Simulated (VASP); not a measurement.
# WS2 in VASP: single point with r2SCAN

Aim: the single point of WS2 with r2SCAN.

Program: VASP 6.6.1. These are calculated values, not measurements. Logs are shortened: lines on timing, memory, paths and dates and some standing lists are left out, and cuts for length are marked.

## 1. The cell of the first run

The cell holds a slab with vacuum, 3 atoms: a = 3.216 Å, b = 3.216 Å, c = 24.740 Å, α = 90.00°, β = 90.00°, γ = 120.00°.

## 2. Single point, r2SCAN

Contents of POSCAR:

```
WS2
1.0
    3.2155646978      0.0000000000      0.0000000000
   -1.6077823489      2.7847607158      0.0000000000
    0.0000000000      0.0000000000     24.7400000000
S W
2 1
Direct
    0.6666666667      0.3333333333      0.3045027957
    0.6666666667      0.3333333333      0.4296633201
    0.3333333333      0.6666666667      0.3670701094
```

Contents of INCAR.step1:

```
ALGO = Normal ; DIPOL = 0.5 0.5 0.367
EDIFF = 1E-5 ; ENCUT = 440
GGA = PE ; GGA_COMPAT = False
IDIPOL = 3 ; ISMEAR = 0
LASPH = True ; LCHARG = False
LDIPOL = True ; LREAL = False
LWAVE = True ; NBANDS = 20
NELM = 120 ; NELMDL = -8
PREC = Accurate ; SIGMA = 0.04
```

Contents of INCAR.step2:

```
ALGO = Normal ; DIPOL = 0.5 0.5 0.367
EDIFF = 1E-6 ; ENCUT = 440
GGA_COMPAT = False ; IDIPOL = 3
ISIF = 2 ; ISMEAR = 0
ISTART = 1 ; LASPH = True
LCHARG = False ; LDIPOL = True
LMIXTAU = True ; LREAL = False
LWAVE = False ; METAGGA = R2SCAN
NBANDS = 20 ; NELM = 120
PREC = Accurate ; SIGMA = 0.04
```

Contents of KPOINTS:

```
k-points
0
Gamma
  12 12 1
```

Potentials or basis: VASP PAW PBE potentials, release 64 (S, W_sv).

Command:

```console
$ cat potpaw_PBE.64/S/POTCAR potpaw_PBE.64/W_sv/POTCAR > POTCAR
$ cp INCAR.step1 INCAR
$ mpirun -np 1 vasp_std > vasp.out
$ cp INCAR.step2 INCAR
$ mpirun -np 1 vasp_std > vasp.out
```

OUTCAR:

```text
EDIFF = 1E-6
   ENCUT = 440
   ISIF = 2
   ISMEAR = 0
   ISTART = 1
   LASPH = True
   LREAL = False
   METAGGA = R2SCAN
   NELM = 120
   PREC = Accurate

 ion  position               nearest neighbor table
   1  0.667  0.333  0.305-   3 2.42   3 2.42   3 2.42
   2  0.667  0.333  0.430-   3 2.42   3 2.42   3 2.42
   3  0.333  0.667  0.367-   1 2.42   1 2.42   1 2.42   2 2.42   2 2.42   2 2.42

  LATTYP: Found a hexagonal cell.
 ALAT       =     3.2155646978
 C/A-ratio  =     7.6938274689

  Lattice vectors:

 A1 = (   3.2155646978,   0.0000000000,   0.0000000000)
 A2 = (  -1.6077823489,   2.7847607158,   0.0000000000)
 A3 = (   0.0000000000,   0.0000000000,  24.7400000000)

Analysis of symmetry for initial positions (statically):
=====================================================================
 Subroutine PRICEL returns:
 Original cell was already a primitive cell.

 Routine SETGRP: Setting up the symmetry group for a
 hexagonal supercell.

 Subroutine GETGRP returns: Found  6 space group operations
 (whereof  6 operations were pure point group operations)
 out of a pool of 24 trial point group operations.

The static configuration has the point symmetry C_3v.

Analysis of symmetry for dynamics (positions and initial velocities):
=====================================================================
 Subroutine PRICEL returns:
 Original cell was already a primitive cell.

 Routine SETGRP: Setting up the symmetry group for a
 hexagonal supercell.

 Subroutine GETGRP returns: Found  6 space group operations
 (whereof  6 operations were pure point group operations)
 out of a pool of 24 trial point group operations.

The dynamic configuration has the point symmetry C_3v.

 Subroutine INISYM returns: Found  6 space group operations
 (whereof  6 operations are pure point group operations),
 and found     1 'primitive' translations

----------------------------------------------------------------------------------------

                                     Primitive cell

  volume of cell :     221.5363

  direct lattice vectors                    reciprocal lattice vectors
     3.215564698  0.000000000  0.000000000     0.310987367  0.179548640  0.000000000
    -1.607782349  2.784760716  0.000000000     0.000000000  0.359097281  0.000000000
     0.000000000  0.000000000 24.740000000     0.000000000  0.000000000  0.040420372

  length of vectors
     3.215564698  3.215564698 24.740000000     0.359097281  0.359097281  0.040420372

  position of ions in fractional coordinates (direct lattice)
     0.666666667  0.333333333  0.304502796
     0.666666667  0.333333333  0.429663320
     0.333333333  0.666666667  0.367070109

  ion indices of the primitive-cell ions
   primitive index   ion index
                 1           1
                 2           2
                 3           3

----------------------------------------------------------------------------------------

 KPOINTS: k-points

Automatic generation of k-mesh.
 Grid dimensions read from file:
 generate k-points for:   12   12    1

 Generating k-lattice:

  Cartesian coordinates                     Fractional coordinates (reciprocal lattice)
     0.025915614  0.014962387  0.000000000     0.083333333 -0.000000000  0.000000000
     0.000000000  0.029924773  0.000000000     0.000000000  0.083333333  0.000000000
     0.000000000  0.000000000  0.040420372     0.000000000  0.000000000  1.000000000

  Length of vectors
     0.029924773  0.029924773  0.040420372

  Shift w.r.t. Gamma in fractional coordinates (k-lattice)
     0.000000000  0.000000000  0.000000000

 Subroutine IBZKPT returns following result:
 ===========================================

 Found     19 irreducible k-points:

 Following reciprocal coordinates:
            Coordinates               Weight
  0.000000  0.000000  0.000000      1.000000
  0.083333  0.000000  0.000000      6.000000
  0.166667  0.000000  0.000000      6.000000
  0.250000  0.000000  0.000000      6.000000
  0.333333  0.000000  0.000000      6.000000
  0.416667  0.000000  0.000000      6.000000
[... 11 lines left out ...]
  0.333333  0.250000  0.000000     12.000000
  0.333333  0.333333  0.000000      2.000000
   k-points           NKPTS =     19   k-points in BZ     NKDIM =     19   number of bands    NBANDS=     20
   number of dos      NEDOS =    301   number of ions     NIONS =      3
   total plane-waves  NPLWV = 103680
   dimension x,y,z NGX =    24 NGY =   24 NGZ =  180
   dimension x,y,z NGXF=    48 NGYF=   48 NGZF=  360
   ions per type =               2   1
   NGX,Y,Z   is equivalent  to a cutoff of  12.41, 12.41, 12.10 a.u.
   NGXF,Y,Z  is equivalent  to a cutoff of  24.82, 24.82, 24.19 a.u.
 SYSTEM =  unknown system
   PREC   = accura    normal or accurate (medium, high low for compatibility)
   ISTART =      1    job   : 0-new  1-cont  2-samecut
   ICHARG =      0    charge: 1-file 2-atom 10-const
   ISPIN  =      1    spin polarized calculation?
   LNONCOLLINEAR =      F non collinear calculations
   LSORBIT =      F    spin-orbit coupling
   LASPH  =      T    aspherical Exc in radial PAW
   ENCUT  =  440.0 eV  32.34 Ry    5.69 a.u.   5.50  5.50 42.31*2*pi/ulx,y,z
   NELM   =    120;   NELMIN=  2; NELMDL=  0     # of ELM steps
   EDIFF  = 0.1E-05   stopping-criterion for ELM
   LREAL  =      F    real-space projection
   EDIFFG = 0.1E-04   stopping-criterion for IOM
   NSW    =      0    number of steps for IOM
   IBRION =     -1    ionic relax: 0-MD 1-quasi-New 2-CG
   NFREE  =      0    steps in history (QN), initial steepest desc. (CG)
   ISIF   =      2    stress and relaxation
   ISYM   =      2    0-nonsym 1-usesym 2-fastsym
   POTIM  = 0.5000    time-step for ionic-motion
   TEBEG  =    0.0;   TEEND  =   0.0 temperature during run
   PSTRESS=    0.0 pullay stress
   NELECT =      26.0000    total number of electrons
   NUPDOWN=      -1.0000    fix difference up-down
   EMIN   =  10.00;   EMAX   =-10.00  energy-range for DOS
   EFERMI =   0.00;   METHOD = LEGACY
   ISMEAR =     0;   SIGMA  =   0.04  broadening in eV -4-tet -1-fermi 0-gaus
   EFERMI_NEDOS =   21; number of points for ismear=-14 and -15
   IALGO  =     38    algorithm
   IMIX   =      4    mixing-type and parameters
     AMIX     =   0.40;   BMIX     =  1.00
     AMIX_MAG =   1.60;   BMIX_MAG =  1.00
  volume/ion in A,a.u.               =      73.85       498.33
  Fermi-wavevector in a.u.,A,eV,Ry     =   0.801526  1.514665  8.740983  0.642444
  Thomas-Fermi vector in A             =   1.909030
   LORBIT       =      0    0 simple, 1 ext, 2 COOP (PROOUT), +10 PAW based schemes
   METAGGA = R2SCAN    functional components
   LHFCALC =     F    Hartree Fock is set to
   AEXX    =    0.0000 exact exchange contribution
   IVDW    =     0    specifies the selected vdW correction
   LEPSILON=     F    determine dielectric tensor
   LRPA    =     F    only Hartree local field effects (RPA)
 non-spin polarized calculation
 Gauss-broadening in eV      SIGMA  =   0.04
  energy-cutoff  :      440.00
  volume of cell :      221.54
 maximum number of plane-waves:      4741
 NGX is ok and might be reduce to    24
   NGX = 11   NGY = 11   NGZ = 85

 number of electron      26.0000006 magnetization

 dipolmoment           0.000000      0.000000     -0.000013 electrons x Angstroem

 Free energy of the ion-electron system (eV)
  ---------------------------------------------------
  ext. energy  EPLUGINS =         0.00000000
  ---------------------------------------------------
  free energy    TOTEN  =       -70.02940800 eV

  energy without entropy =      -70.02940800  energy(sigma->0) =      -70.02940800

 E-fermi :  -2.4421     XC(G=0):  -3.1437

 val. band max:       -2.7603758806   @ k =   0.0000   0.0000   0.0000
 cond. band min:      -1.1329219751   @ k =   0.3333   0.3333   0.0000
 fundamental gap:      1.6274539055
 Fermi energy:        -2.4420570424

 k-point     1 :       0.0000    0.0000    0.0000
  band No.  band energies     occupation
      1     -78.9017      2.00000
      2     -42.4623      2.00000
      3     -42.3461      2.00000
      4     -42.3461      2.00000
      5     -18.2839      2.00000
      6     -16.5349      2.00000
[... 12 lines left out ...]
     19       3.0190      0.00000
     20       3.0708      0.00000

 k-point     2 :       0.0833    0.0000    0.0000
  band No.  band energies     occupation
      1     -78.9006      2.00000
      2     -42.4583      2.00000
      3     -42.3680      2.00000
      4     -42.3512      2.00000
      5     -18.1697      2.00000
      6     -16.4959      2.00000
[... 12 lines left out ...]
     19       3.2051      0.00000
     20       3.2485      0.00000

 k-point     3 :       0.1667    0.0000    0.0000
  band No.  band energies     occupation
      1     -78.8976      2.00000
      2     -42.4473      2.00000
      3     -42.4275      2.00000
      4     -42.3651      2.00000
      5     -17.8451      2.00000
      6     -16.3853      2.00000
[... 12 lines left out ...]
     19       3.6001      0.00000
     20       3.7997      0.00000

 k-point     4 :       0.2500    0.0000    0.0000
  band No.  band energies     occupation
      1     -78.8935      2.00000
      2     -42.5077      2.00000
      3     -42.4323      2.00000
      4     -42.3839      2.00000
      5     -17.3652      2.00000
      6     -16.2240      2.00000
[... 12 lines left out ...]
     19       4.2285      0.00000
     20       4.4140      0.00000

 k-point     5 :       0.3333    0.0000    0.0000
  band No.  band energies     occupation
      1     -78.8894      2.00000
      2     -42.5869      2.00000
      3     -42.4172      2.00000
      4     -42.4027      2.00000
      5     -16.8273      2.00000
      6     -16.0482      2.00000
[... 12 lines left out ...]
     19       4.9274      0.00000
     20       4.9504      0.00000

 k-point     6 :       0.4167    0.0000    0.0000
  band No.  band energies     occupation
      1     -78.8864      2.00000
      2     -42.6442      2.00000
      3     -42.4165      2.00000
      4     -42.4062      2.00000
      5     -16.3797      2.00000
      6     -15.9082      2.00000
[... 12 lines left out ...]
     19       5.2362      0.00000
     20       5.3761      0.00000

 k-point     7 :       0.5000    0.0000    0.0000
  band No.  band energies     occupation
      1     -78.8853      2.00000
      2     -42.6650      2.00000
      3     -42.4215      2.00000
      4     -42.4021      2.00000
      5     -16.2001      2.00000
      6     -15.8542      2.00000
[... 12 lines left out ...]
     19       5.3122      0.00000
     20       5.6498      0.00000
[... 162 lines left out ...]
 k-point    15 :       0.3333    0.1667    0.0000
  band No.  band energies     occupation
      1     -78.8853      2.00000
      2     -42.6253      2.00000
      3     -42.4627      2.00000
      4     -42.4021      2.00000
      5     -16.2205      2.00000
      6     -15.8363      2.00000
[... 12 lines left out ...]
     19       5.9058      0.00000
     20       6.1724      0.00000

 k-point    16 :       0.4167    0.1667    0.0000
  band No.  band energies     occupation
      1     -78.8843      2.00000
      2     -42.6391      2.00000
      3     -42.4714      2.00000
      4     -42.3986      2.00000
      5     -16.0629      2.00000
      6     -15.7844      2.00000
[... 12 lines left out ...]
     19       6.1753      0.00000
     20       6.8948      0.00000

 k-point    17 :       0.2500    0.2500    0.0000
  band No.  band energies     occupation
      1     -78.8853      2.00000
      2     -42.6064      2.00000
      3     -42.4820      2.00000
      4     -42.4021      2.00000
      5     -16.2272      2.00000
      6     -15.8302      2.00000
[... 12 lines left out ...]
     19       5.5781      0.00000
     20       6.1895      0.00000

 k-point    18 :       0.3333    0.2500    0.0000
  band No.  band energies     occupation
      1     -78.8838      2.00000
      2     -42.6103      2.00000
      3     -42.5140      2.00000
      4     -42.3966      2.00000
      5     -15.9835      2.00000
      6     -15.7418      2.00000
[... 12 lines left out ...]
     19       5.2277      0.00000
     20       6.8263      0.00000

 k-point    19 :       0.3333    0.3333    0.0000
  band No.  band energies     occupation
      1     -78.8832      2.00000
      2     -42.5855      2.00000
      3     -42.5522      2.00000
      4     -42.3946      2.00000
      5     -15.8951      2.00000
      6     -15.7043      2.00000
[... 12 lines left out ...]
     19       4.4481      0.00000
     20       7.0483      0.00000

------------------------ aborting loop because EDIFF is reached ----------------------------------------

 vacuum level on the upper side and lower side of the slab       (xc-potential included)        -0.067        -0.068

  FORCE on cell =-STRESS in cart. coord.  units (eV):
  Direction    XX          YY          ZZ          XY          YZ          ZX
  --------------------------------------------------------------------------------------
  -------------------------------------------------------------------------------------
  Total       -1.0869879     -1.0869879     -0.0532559      0.0000000      0.0000000      0.0000000
  in kB       -7.8612293     -7.8612293     -0.3851533      0.0000000      0.0000000      0.0000000
  external PRESSURE =      -5.3692040 kB  Pullay stress =       0.0000000 kB

 VOLUME and BASIS-vectors are now :
 -----------------------------------------------------------------------------
  energy-cutoff  :      440.00
  volume of cell :      221.54
      direct lattice vectors                 reciprocal lattice vectors
     3.215564698  0.000000000  0.000000000     0.310987367  0.179548640  0.000000000
    -1.607782349  2.784760716  0.000000000     0.000000000  0.359097281  0.000000000
     0.000000000  0.000000000 24.740000000     0.000000000  0.000000000  0.040420372

 POSITION                                       TOTAL-FORCE (eV/Angst)
 -----------------------------------------------------------------------------------
      1.60778      0.92825      7.53340        -0.000000      0.000000     -0.012251
      1.60778      0.92825     10.62987         0.000000      0.000000      0.001743
     -0.00000      1.85651      9.08131         0.000000     -0.000000      0.010508
 -----------------------------------------------------------------------------------
    total drift:                               -0.000001     -0.000002     -0.000230

  FREE ENERGIE OF THE ION-ELECTRON SYSTEM (eV)
  ---------------------------------------------------
  free  energy   TOTEN  =       -70.0294079960 eV

  energy  without entropy=      -70.0294079960  energy(sigma->0) =      -70.02940800

 vacuum level on the upper side and lower side of the slab         2.962         2.961
```

It took 7.9 min on 1 thread of Intel Xeon 8259CL, shared host; peak memory 0.37 GiB.

Results:

- Free energy: -70.0294 eV
- Largest force: 0.012 eV/Å
- Band gap on the k mesh: 1.63 eV (least direct gap 1.78 eV)

Forces in eV/Å, atoms in the order of the input:
```
S    0.000  0.000 -0.012
S    0.000  0.000  0.002
W    0.000  0.000  0.011
```

Levels at points of the mesh, in eV from the valence-band top:
```tsv
k point	band 11	band 12	band 13	band 14	band 15	band 16
(0.00, 0.00, 0.00)	-1.99	-1.99	0.00	2.87	2.87	3.06
(0.50, 0.00, 0.00)	-2.29	-1.65	-1.07	2.72	3.21	4.26
```

Caveat: the PAW data sets were made with another functional, which shifts forces and pressure a little; spin-orbit coupling is left out, which moves the levels of the heavy elements.
